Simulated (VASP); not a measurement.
SiNi: electric field gradients with PBE

Crystal: SiNi.

```
Si Ni
1.0
     5.17310    0.00000    0.00000
     0.00000    3.33810    0.00000
     0.00000    0.00000    5.60490
Si Ni
4 4
Cartesian
  1.6620 2.5036 0.4624
  0.9245 0.8345 3.2649
  4.2486 2.5036 2.3400
  3.5111 0.8345 5.1425
  0.0403 0.8345 1.0510
  2.5463 2.5036 3.8535
  2.6268 0.8345 1.7514
  5.1328 2.5036 4.5539
```

```yaml
Program: VASP 6.6.1
Task: electric field gradients
Functional: PBE
Potentials_or_basis: VASP PAW PBE potentials, release 64 (Si, Ni)
Cutoff: 520 eV
k_mesh: 9 × 13 × 8
Occupations: fermi-dirac, width 0.02 eV
Spin: collinear spin, ferromagnetic start
Starting_moments: "[0.0, 0.0, 0.0, 0.0, 1.5, 1.5, 1.5, 1.5] μB"
Dipole_correction: no
Further_INCAR_settings: ALGO = Normal; EDIFF = 1e-08; NBANDS = 42
```

- Pressure: 1.8 GPa
- Largest force: 0.042 eV/Å
- Band gap on the k mesh: zero (filled and empty bands overlap)
- Net moment: 0.00 μB per cell
- Largest electric field gradient by atom: Si -20.4; Ni -8.4 V/Å²
- Valence electrons inside the program's atomic spheres: Si 1.61; Ni 9.59

Forces in eV/Å, atoms in the order of the input:
```
Si  -0.006  0.000  0.035
Si   0.006  0.000  0.035
Si  -0.006  0.000 -0.035
Si   0.006  0.000 -0.035
Ni   0.038  0.000  0.019
Ni  -0.038  0.000  0.019
Ni   0.038  0.000 -0.019
Ni  -0.038  0.000 -0.019
```

Stress tensor (GPa, compression positive):
```
1.94 0.00 0.00
0.00 1.77 0.00
0.00 0.00 1.65
```

Levels at points of the mesh, in eV from the Fermi level:
Spin up:
```
           k point  band 24  band 25  band 26  band 27  band 28  band 29  band 30  band 31  band 32  band 33
(0.00, 0.00, 0.00)    -1.95    -1.85    -1.17    -0.98    -0.97     0.56     1.22     3.38     4.06     4.19
(0.00, 0.00, 0.50)    -2.07    -1.48    -1.48    -0.28    -0.28     1.06     1.06     3.28     3.28     4.44
```
Spin down:
| k point | band 26 | band 27 | band 28 | band 29 | band 30 | band 31 |
| --- | --- | --- | --- | --- | --- | --- |
| (0.00, 0.00, 0.00) | -1.17 | -0.98 | -0.97 | 0.56 | 1.22 | 3.38 |
| (0.00, 0.00, 0.50) | -1.48 | -0.28 | -0.28 | 1.06 | 1.06 | 3.28 |

Electric field gradients, principal values (V/Å²):
```
atom  least  middle  greatest (by size)
1 Si  1.570  18.802             -20.371
2 Si  1.570  18.802             -20.371
3 Si  1.570  18.802             -20.371
4 Si  1.570  18.802             -20.371
5 Ni  2.240   6.111              -8.351
6 Ni  2.240   6.111              -8.351
7 Ni  2.240   6.111              -8.351
8 Ni  2.240   6.111              -8.351
```

Run time: 3.8 min on 4 MPI ranks on Intel(R) Xeon(R) 6975P-C (Granite Rapids) (shared host), peak memory 0.94 GiB a rank.

Caveat: the moments typed at the start vanished in this run; without QUAD_EFG the Cq values of the log hold for a quadrupole moment of 1 mb, not for the nuclei.
